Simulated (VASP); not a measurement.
Here is a VASP 6.6.1 calculation.

The input INCAR:

```
PREC = Accurate
ENCUT = 600
EDIFF = 1E-7
ISMEAR = 0
SIGMA = 0.1
LREAL = F
LASPH = T
NELM = 200
ALGO = Normal
ISIF = 3
LWAVE = F
LCHARG = F
GGA = PE
IBRION = 2
NSW = 90
EDIFFG = -0.04
GGA_COMPAT = F
NELMIN = 4
LMAXMIX = 6
```

KPOINTS

```
regular mesh
0
Gamma
  4 4 4
```

Contents of POSCAR:

```
Tm3F
1.0
    0.0000000000      3.4885238000      3.4885238000
    3.4885238000      0.0000000000      3.4885238000
    3.4885238000      3.4885238000      0.0000000000
Tm F
3 1
Direct
    0.2500000000      0.2500000000      0.2500000000
    0.7500000000      0.7500000000      0.7500000000
    0.0000000000      0.0000000000      0.0000000000
    0.5000000000      0.5000000000      0.5000000000
```

Potentials or basis: VASP PAW PBE potentials, release 64 (Tm_3, F), 4f in core.

Run with:

```bash
$ cat potpaw_PBE.64/Tm_3/POTCAR potpaw_PBE.64/F/POTCAR > POTCAR
$ mpirun -np 1 vasp_std > vasp.out
```

(1) Predict the relaxed cell.

(2) Predict the band gap on the k mesh.

(3) Estimate the space group after relaxing (to 0.1 Å).

(4) Predict the relaxed volume.

## Answers

(1) a = 5.313 Å, b = 5.313 Å, c = 5.313 Å, α = 60.00°, β = 60.00°, γ = 60.00°.

(2) zero (bands 17 and 18 overlap by 0.84 eV).

(3) Fm-3m (No. 225).

(4) 26.52 Å³/atom.

Caveat: the k points lie up to 0.36 Å⁻¹ apart in the final cell, too coarse for converged energies and pressures of a metal; the volume moved by over 15 % at a fixed basis, so the end points are rough; spin-orbit coupling is left out, which moves the levels of the heavy elements; the 4f electrons are frozen in the core, so they carry no moment and show no levels; the run has no spin polarisation.

Timing: the PBE cell relaxation behind this (4 atoms in its input) took 52 s (wall time) on one MPI rank of Intel Xeon 6975P-C (Granite Rapids). The host was shared with other jobs.
